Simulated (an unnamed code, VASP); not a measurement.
# One calculation of CoBi, two programs

File INCAR:

```
  PREC = Accurate
  ENCUT = 520
  EDIFF = 1E-6
  ISMEAR = -1
  SIGMA = 0.05
  LREAL = F
  LASPH = T
  NELM = 150
  ALGO = Normal
  ISIF = 2
  LWAVE = F
  LCHARG = F
  ISPIN = 2
  MAGMOM = 2 0
  LORBIT = 11
  LMAXMIX = 4
  GGA = PE
  NBANDS = 23
```

KPOINTS

```
Automatic mesh
0
Gamma
  13 13 13
```

Contents of POSCAR:

```
CoBi
1.0
    0.0000000000      2.7446095377      2.7446095377
    2.7446095377      0.0000000000      2.7446095377
    2.7446095377      2.7446095377      0.0000000000
Co Bi
1 1
Direct
    0.0000000000      0.0000000000      0.0000000000
    0.5000000000      0.5000000000      0.5000000000
```

Input for the unnamed code:

```yaml
crystal:
  lattice:
    - [0.0, 2.7446095377, 2.7446095377]
    - [2.7446095377, 0.0, 2.7446095377]
    - [2.7446095377, 2.7446095377, 0.0]
  atoms:
    - { symbol: Co, position: [0.0, 0.0, 0.0], spin: 2.0 }
    - { symbol: Bi, position: [0.5, 0.5, 0.5] }
magnetization:
  spin_polarized: true
kpoints:
  mp_grid: { grid: [13, 13, 13] }
scf:
  occupations: { method: fermi_dirac, width: 0.05 }
hamiltonian:
  xc: pbe
  pseudopotentials: { kind: all_electron, lapw: { basis_error: 0.00025 } }
output:
  forces: true
  stress: true
  eigenvalues: true
```

Change from the starting cell: volume scaled by 1.05.

Alike in both runs: task single point; functional PBE; k mesh 13 × 13 × 13; occupations fermi-dirac, width 0.05 eV; collinear spin.

|  | VASP | unnamed code |
| --- | --- | --- |
| version | VASP 6.6.1 | unnamed code |
| potentials or method | VASP PAW PBE potentials, release 64 (Co, Bi_d), cutoff 520 eV | all-electron LAPW, scalar-relativistic |

|  | VASP | unnamed code | unnamed code less VASP |
| --- | --- | --- | --- |
| pressure (GPa) | -3.6 | -3.5 | +0.13 |
| net moment per atom (μB) | 0.35 | 0.35 | +0.009 |
| size of the moment on the site where the two differ most (μB) | 0.76 | 0.80 | +0.035 |

Site moments also hang on the region over which each program counts them. The unnamed code ran all-electron here, and VASP with PAW potentials.

Neither program's run includes spin-orbit coupling.

Cost of the runs:

- unnamed code: 43 s of wall time on 1 thread (processor not recorded), started by `dft run input.yaml --threads 1 --pin off --max-ram 3072MiB --backend cpu --events-out ev --progress --plain --runs-dir out`.

Each time is that of a single run on a shared host, so it is rough. A run may also have computed things that aren't shown. The unnamed code was a development build. These times show the scale of the cost.
